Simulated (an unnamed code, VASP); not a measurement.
Si2W: VASP beside the unnamed code

Contents of INCAR:

```
SYSTEM = Si2W
  PREC = Accurate
  ENCUT = 520
  EDIFF = 1E-7
  ISMEAR = 0
  SIGMA = 0.15
  LREAL = .False.
  LASPH = .True.
  NELM = 80
  ALGO = Normal
  ISIF = 2
  LWAVE = .False.
  LCHARG = .False.
  GGA = CA
  NBANDS = 18
```

Contents of KPOINTS:

```
Automatic mesh
0
Gamma
  20 20 20
  0 0 0
```

The input POSCAR:

```
Si2W
1.0
   -1.5609663607      1.5609663607      4.0466491935
    1.5609663607     -1.5609663607      4.0466491935
    1.5609663607      1.5609663607     -4.0466491935
Si W
2 1
Direct
    0.3346644983      0.3346644983      0.0000000000
    0.6653355017      0.6653355017      0.0000000000
    0.0000000000      0.0000000000      0.0000000000
```

Input for the unnamed code:

```yaml
crystal:
  lattice:
    - [-1.5609663607, 1.5609663607, 4.0466491935]
    - [1.5609663607, -1.5609663607, 4.0466491935]
    - [1.5609663607, 1.5609663607, -4.0466491935]
  atoms:
    - { symbol: Si, position: [0.3346644983, 0.3346644983, 0.0] }
    - { symbol: Si, position: [0.6653355017, 0.6653355017, 0.0] }
    - { symbol: W, position: [0.0, 0.0, 0.0] }
basis:
  ecutwfc: 420
kpoints:
  mp_grid: { grid: [20, 20, 20] }
hamiltonian:
  xc: lda
  pseudopotentials: { kind: paw, paw: { folder: soft_1 } }
scf:
  occupations: { method: gaussian, width: 0.15 }
output:
  forces: true
  stress: true
  eigenvalues: true
```

Alike in both runs: task single point; functional LDA; k mesh 20 × 20 × 20; occupations gaussian, width 0.15 eV; no spin polarisation.

|  | VASP | unnamed code |
| --- | --- | --- |
| version | VASP 6.6.1 | unnamed code |
| potentials or method | VASP PAW LDA potentials, release 64 (Si, W_sv) | scalar-relativistic, plane waves, PAW |
| plane-wave cutoff (eV) | 520 | 420 |
| valence electrons in the cell | 22 | 22 |

|  | VASP | unnamed code | unnamed code less VASP |
| --- | --- | --- | --- |
| gap on the k mesh at the Fermi level (eV) | none | none | - |
| pressure (GPa) | 0.4 | -0.3 | -0.73 |
| traceless stress, the component that is largest in VASP (GPa) | -15.65 | -15.61 | +0.034 |
| rms of the force components (eV/Å) | 0.012 | 0.021 | +0.0092 |

The unnamed code warns that its potentials were made for another functional, while VASP's fit it. LDA's correlation is that of Perdew and Zunger in VASP and of Perdew and Wang (1992) in the unnamed code. Atom by atom the forces differ by 0.009 eV/Å (rms over components). A gap of «none» marks a metal or a gap that the smearing closes.

Spin-orbit coupling is off throughout.

Cost of the runs:

|  | VASP | unnamed code |
| --- | --- | --- |
| wall time | not given | 17 s |
| run on | 1 core | 2 threads |
| processor | Intel Xeon 6975P-C (Granite Rapids) | Arm Neoverse N1 |
| launch command | `mpirun -np 1 vasp_std > vasp.out` | `dft run input.yaml --threads 2 --pin off --max-ram 4096MiB --backend cpu --events-out ev --progress --plain --runs-dir out` |

Each time is that of a single run on a shared host, so it is rough. A run may also have computed things that aren't shown. The unnamed code was a development build.
